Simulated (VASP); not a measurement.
# Te2Pt in VASP: single point with PBE+D3(BJ)

Aim: the single point of Te2Pt with PBE+D3(BJ).

Everything below comes from runs of VASP 6.6.1. Logs are shortened: lines on timing, memory, paths and dates and some standing lists are left out, and cuts for length are marked.

## Step 1: The cell of the first run

The cell holds a slab with vacuum, 3 atoms: a = 3.974 Å, b = 3.974 Å, c = 23.133 Å, α = 90.00°, β = 90.00°, γ = 120.00°.

## Step 2: Single point, PBE+D3(BJ)

INCAR

```
SYSTEM = Te2Pt
ALGO = Normal
DIPOL = 0.5 0.5 0.255
EDIFF = 1E-6
ENCUT = 400
GGA = PE
GGA_COMPAT = .FALSE.
IDIPOL = 3
ISIF = 2
ISMEAR = 0
IVDW = 12
LASPH = .TRUE.
LCHARG = .FALSE.
LDIPOL = .TRUE.
LREAL = .FALSE.
LWAVE = .FALSE.
NBANDS = 18
NELM = 120
NELMDL = -8
PREC = Accurate
SIGMA = 0.05
```

KPOINTS

```
k-points
0
G
  14 14 1
  0 0 0
```

POSCAR

```
Te2Pt
1.0
    3.9737191015      0.0000000000      0.0000000000
   -1.9868595508      3.4413416894      0.0000000000
    0.0000000000      0.0000000000     23.1325104256
Pt Te
1 2
Direct
    0.0000000000      0.0000000000      0.2554036504
    0.3333333333      0.6666666667      0.3162758852
    0.6666666667      0.3333333333      0.1945314156
```

Potentials or basis: VASP PAW PBE potentials, release 64 (Pt, Te).

On the command line:

```console
> cat potpaw_PBE.64/Pt/POTCAR potpaw_PBE.64/Te/POTCAR > POTCAR
> mpirun -np 1 vasp_std > vasp.out
```

OUTCAR:

```text
SYSTEM = Te2Pt
   EDIFF = 1E-6
   ENCUT = 400
   GGA = PE
   ISIF = 2
   ISMEAR = 0
   IVDW = 12
   LASPH = .TRUE.
   LREAL = .FALSE.
   NELM = 120
   NELMDL = -8
   PREC = Accurate
 IVDW          = 12

 ion  position               nearest neighbor table
   1  0.000  0.000  0.255-   2 2.69   3 2.69   3 2.69   2 2.69   3 2.69   2 2.69
   2  0.333  0.667  0.316-   1 2.69   1 2.69   1 2.69   3 3.63   3 3.63   3 3.63
   3  0.667  0.333  0.195-   1 2.69   1 2.69   1 2.69   2 3.63   2 3.63   2 3.63

  LATTYP: Found a hexagonal cell.
 ALAT       =     3.9737191015
 C/A-ratio  =     5.8213753501

  Lattice vectors:

 A1 = (   3.9737191015,   0.0000000000,   0.0000000000)
 A2 = (  -1.9868595508,   3.4413416894,   0.0000000000)
 A3 = (   0.0000000000,   0.0000000000,  23.1325104256)

Analysis of symmetry for initial positions (statically):
=====================================================================
 Subroutine PRICEL returns:
 Original cell was already a primitive cell.

 Routine SETGRP: Setting up the symmetry group for a
 hexagonal supercell.

 Subroutine GETGRP returns: Found 12 space group operations
 (whereof  6 operations were pure point group operations)
 out of a pool of 24 trial point group operations.

The static configuration has the point symmetry C_3v.
 The point group associated with its full space group is D_3d.

Analysis of symmetry for dynamics (positions and initial velocities):
=====================================================================
 Subroutine PRICEL returns:
 Original cell was already a primitive cell.

 Routine SETGRP: Setting up the symmetry group for a
 hexagonal supercell.

 Subroutine GETGRP returns: Found 12 space group operations
 (whereof  6 operations were pure point group operations)
 out of a pool of 24 trial point group operations.

The dynamic configuration has the point symmetry C_3v.
 The point group associated with its full space group is D_3d.

 Subroutine INISYM returns: Found 12 space group operations
 (whereof  6 operations are pure point group operations),
 and found     1 'primitive' translations

----------------------------------------------------------------------------------------

                                     Primitive cell

  volume of cell :     316.3353

  direct lattice vectors                    reciprocal lattice vectors
     3.973719101  0.000000000  0.000000000     0.251653419  0.145292169  0.000000000
    -1.986859551  3.441341689  0.000000000     0.000000000  0.290584339  0.000000000
     0.000000000  0.000000000 23.132510426     0.000000000  0.000000000  0.043229203

  length of vectors
     3.973719101  3.973719102 23.132510426     0.290584339  0.290584339  0.043229203

  position of ions in fractional coordinates (direct lattice)
     0.000000000  0.000000000  0.255403650
     0.333333333  0.666666667  0.316275885
     0.666666667  0.333333333  0.194531416

  ion indices of the primitive-cell ions
   primitive index   ion index
                 1           1
                 2           2
                 3           3

----------------------------------------------------------------------------------------

 KPOINTS: k-points

Automatic generation of k-mesh.
 Grid dimensions read from file:
 generate k-points for:   14   14    1

 Generating k-lattice:

  Cartesian coordinates                     Fractional coordinates (reciprocal lattice)
     0.017975244  0.010378012  0.000000000     0.071428571  0.000000000  0.000000000
     0.000000000  0.020756024  0.000000000     0.000000000  0.071428571  0.000000000
     0.000000000  0.000000000  0.043229203     0.000000000  0.000000000  1.000000000

  Length of vectors
     0.020756024  0.020756024  0.043229203

  Shift w.r.t. Gamma in fractional coordinates (k-lattice)
     0.000000000  0.000000000  0.000000000

 Subroutine IBZKPT returns following result:
 ===========================================

 Found     24 irreducible k-points:

 Following reciprocal coordinates:
            Coordinates               Weight
  0.000000  0.000000  0.000000      1.000000
  0.071429 -0.000000  0.000000      6.000000
  0.142857  0.000000  0.000000      6.000000
  0.214286  0.000000  0.000000      6.000000
  0.285714 -0.000000  0.000000      6.000000
  0.357143  0.000000  0.000000      6.000000
[... 16 lines left out ...]
  0.285714  0.285714  0.000000      6.000000
  0.357143  0.285714  0.000000      6.000000
   k-points           NKPTS =     24   k-points in BZ     NKDIM =     24   number of bands    NBANDS=     18
   number of dos      NEDOS =    301   number of ions     NIONS =      3
   total plane-waves  NPLWV = 125440
   dimension x,y,z NGX =    28 NGY =   28 NGZ =  160
   dimension x,y,z NGXF=    56 NGYF=   56 NGZF=  320
   ions per type =               1   2
   NGX,Y,Z   is equivalent  to a cutoff of  11.71, 11.71, 11.50 a.u.
   NGXF,Y,Z  is equivalent  to a cutoff of  23.43, 23.43, 23.00 a.u.
 SYSTEM =  Te2Pt
   PREC   = accura    normal or accurate (medium, high low for compatibility)
   ISTART =      0    job   : 0-new  1-cont  2-samecut
   ICHARG =      2    charge: 1-file 2-atom 10-const
   ISPIN  =      1    spin polarized calculation?
   LNONCOLLINEAR =      F non collinear calculations
   LSORBIT =      F    spin-orbit coupling
   LASPH  =      T    aspherical Exc in radial PAW
   ENCUT  =  400.0 eV  29.40 Ry    5.42 a.u.   6.48  6.48 37.72*2*pi/ulx,y,z
   NELM   =    120;   NELMIN=  2; NELMDL= -8     # of ELM steps
   EDIFF  = 0.1E-05   stopping-criterion for ELM
   LREAL  =      F    real-space projection
   EDIFFG = 0.1E-04   stopping-criterion for IOM
   NSW    =      0    number of steps for IOM
   IBRION =     -1    ionic relax: 0-MD 1-quasi-New 2-CG
   NFREE  =      0    steps in history (QN), initial steepest desc. (CG)
   ISIF   =      2    stress and relaxation
   ISYM   =      2    0-nonsym 1-usesym 2-fastsym
   POTIM  = 0.5000    time-step for ionic-motion
   TEBEG  =    0.0;   TEEND  =   0.0 temperature during run
   PSTRESS=    0.0 pullay stress
   NELECT =      22.0000    total number of electrons
   NUPDOWN=      -1.0000    fix difference up-down
   EMIN   =  10.00;   EMAX   =-10.00  energy-range for DOS
   EFERMI =   0.00;   METHOD = LEGACY
   ISMEAR =     0;   SIGMA  =   0.05  broadening in eV -4-tet -1-fermi 0-gaus
   EFERMI_NEDOS =   21; number of points for ismear=-14 and -15
   IALGO  =     38    algorithm
   IMIX   =      4    mixing-type and parameters
     AMIX     =   0.40;   BMIX     =  1.00
     AMIX_MAG =   1.60;   BMIX_MAG =  1.00
  volume/ion in A,a.u.               =     105.45       711.58
  Fermi-wavevector in a.u.,A,eV,Ry     =   0.673235  1.272229  6.166772  0.453245
  Thomas-Fermi vector in A             =   1.749593
   LORBIT       =      0    0 simple, 1 ext, 2 COOP (PROOUT), +10 PAW based schemes
   GGA     = PE    functional components
   LHFCALC =     F    Hartree Fock is set to
   AEXX    =    0.0000 exact exchange contribution
   IVDW    =    12    specifies the selected vdW correction
   LEPSILON=     F    determine dielectric tensor
   LRPA    =     F    only Hartree local field effects (RPA)
 non-spin polarized calculation
 Gauss-broadening in eV      SIGMA  =   0.05
  energy-cutoff  :      400.00
  volume of cell :      316.34
 maximum number of plane-waves:      5803
 NGX is ok and might be reduce to    28
   NGX = 13   NGY = 13   NGZ = 75

 dipolmoment           0.000000      0.000000     -0.000189 electrons x Angstroem

 number of electron      21.9999999 magnetization

 dipolmoment           0.000000      0.000000      0.000002 electrons x Angstroem

 Free energy of the ion-electron system (eV)
  ---------------------------------------------------
  ext. energy  EPLUGINS =         0.00000000
  ---------------------------------------------------
  free energy    TOTEN  =       -13.47744485 eV

  energy without entropy =      -13.47744485  energy(sigma->0) =      -13.47744485

 E-fermi :  -1.4111     XC(G=0):  -3.0672

 val. band max:       -1.6668996681   @ k =   0.0000   0.0000   0.0000
 cond. band min:      -0.9759841426   @ k =   0.2143   0.2143   0.0000
 fundamental gap:      0.6909155254
 Fermi energy:        -1.4111181911

 k-point     1 :       0.0000    0.0000    0.0000
  band No.  band energies     occupation
      1     -14.6272      2.00000
      2     -12.6720      2.00000
      3      -6.9021      2.00000
      4      -6.8120      2.00000
      5      -6.8120      2.00000
      6      -5.0960      2.00000
[... 10 lines left out ...]
     17       3.1114      0.00000
     18       3.8809      0.00000

 k-point     2 :       0.0714   -0.0000    0.0000
  band No.  band energies     occupation
      1     -14.5708      2.00000
      2     -12.6680      2.00000
      3      -6.8546      2.00000
      4      -6.8288      2.00000
      5      -6.7849      2.00000
      6      -5.1428      2.00000
[... 10 lines left out ...]
     17       3.2008      0.00000
     18       3.8992      0.00000

 k-point     3 :       0.1429    0.0000    0.0000
  band No.  band energies     occupation
      1     -14.4053      2.00000
      2     -12.6579      2.00000
      3      -6.8728      2.00000
      4      -6.7102      2.00000
      5      -6.7070      2.00000
      6      -5.3109      2.00000
[... 10 lines left out ...]
     17       3.4519      0.00000
     18       3.9357      0.00000

 k-point     4 :       0.2143    0.0000    0.0000
  band No.  band energies     occupation
      1     -14.1430      2.00000
      2     -12.6475      2.00000
      3      -6.9029      2.00000
      4      -6.6097      2.00000
      5      -6.4988      2.00000
      6      -5.6639      2.00000
[... 375 lines left out ...]
      4      -6.6972      2.00000
      5      -6.2664      2.00000
      6      -5.5129      2.00000
[... 10 lines left out ...]
     17       5.2778      0.00000
     18       5.5520      0.00000

 k-point    23 :       0.2857    0.2857    0.0000
  band No.  band energies     occupation
      1     -12.8440      2.00000
      2     -12.6814      2.00000
      3      -7.4030      2.00000
      4      -6.7227      2.00000
      5      -6.5278      2.00000
      6      -5.5201      2.00000
[... 10 lines left out ...]
     17       5.4372      0.00000
     18       5.8064      0.00000

 k-point    24 :       0.3571    0.2857    0.0000
  band No.  band energies     occupation
      1     -12.7326      2.00000
      2     -12.7162      2.00000
      3      -7.4142      2.00000
      4      -6.7425      2.00000
      5      -6.6453      2.00000
      6      -5.4492      2.00000
[... 10 lines left out ...]
     17       5.7084      0.00000
     18       5.7172      0.00000

------------------------ aborting loop because EDIFF is reached ----------------------------------------

 vacuum level on the upper side and lower side of the slab       (xc-potential included)        -0.006        -0.006

 Edisp (eV)   -1.03726

 E8    (eV) :    -0.5063

  FORCE on cell =-STRESS in cart. coord.  units (eV):
  Direction    XX          YY          ZZ          XY          YZ          ZX
  --------------------------------------------------------------------------------------
  -------------------------------------------------------------------------------------
  Total      -0.10963    -0.10963    -0.07941     0.00000    -0.00000    -0.00000
  in kB      -0.55527    -0.55527    -0.40219     0.00000    -0.00000    -0.00000
  external pressure =       -0.50 kB  Pullay stress =        0.00 kB

 VOLUME and BASIS-vectors are now :
 -----------------------------------------------------------------------------
  energy-cutoff  :      400.00
  volume of cell :      316.34
      direct lattice vectors                 reciprocal lattice vectors
     3.973719101  0.000000000  0.000000000     0.251653419  0.145292169  0.000000000
    -1.986859551  3.441341689  0.000000000     0.000000000  0.290584339  0.000000000
     0.000000000  0.000000000 23.132510426     0.000000000  0.000000000  0.043229203

 POSITION                                       TOTAL-FORCE (eV/Angst)
 -----------------------------------------------------------------------------------
      0.00000      0.00000      5.90813         0.000000     -0.000000     -0.000000
     -0.00000      2.29423      7.31626         0.000000     -0.000000     -0.019904
      1.98686      1.14711      4.50000        -0.000000      0.000000      0.019904
 -----------------------------------------------------------------------------------
    total drift:                                0.000000      0.000000      0.000058

  FREE ENERGIE OF THE ION-ELECTRON SYSTEM (eV)
  ---------------------------------------------------
  free  energy   TOTEN  =       -14.5147063320 eV

  energy  without entropy=      -14.5147063320  energy(sigma->0) =      -14.51470633

 vacuum level on the upper side and lower side of the slab         3.000         3.001
```

Run time: 5.8 min. Hardware: 1 thread of Intel Xeon 8259CL, shared host; peak memory 0.39 GiB.

What came out:

- Free energy: -14.5147 eV
- Largest force: 0.020 eV/Å
- Band gap on the k mesh: 0.69 eV (least direct gap 1.13 eV)
- Dispersion energy per atom: -0.346 eV

Forces in eV/Å, atoms in the order of the input:
```
Pt   0.000  0.000  0.000
Te   0.000  0.000 -0.020
Te   0.000  0.000  0.020
```

Levels at points of the mesh, in eV from the valence-band top:
```csv
k point,band 8,band 9,band 10,band 11,band 12,band 13,band 14,band 15
"(0.00, 0.00, 0.00)",-2.04,-0.80,0.00,0.00,2.35,2.35,3.75,4.02
"(0.50, 0.00, 0.00)",-2.98,-2.68,-2.07,-1.77,1.62,2.03,3.10,4.92
```

Caveat: spin-orbit coupling is left out, which moves the levels of the heavy elements.
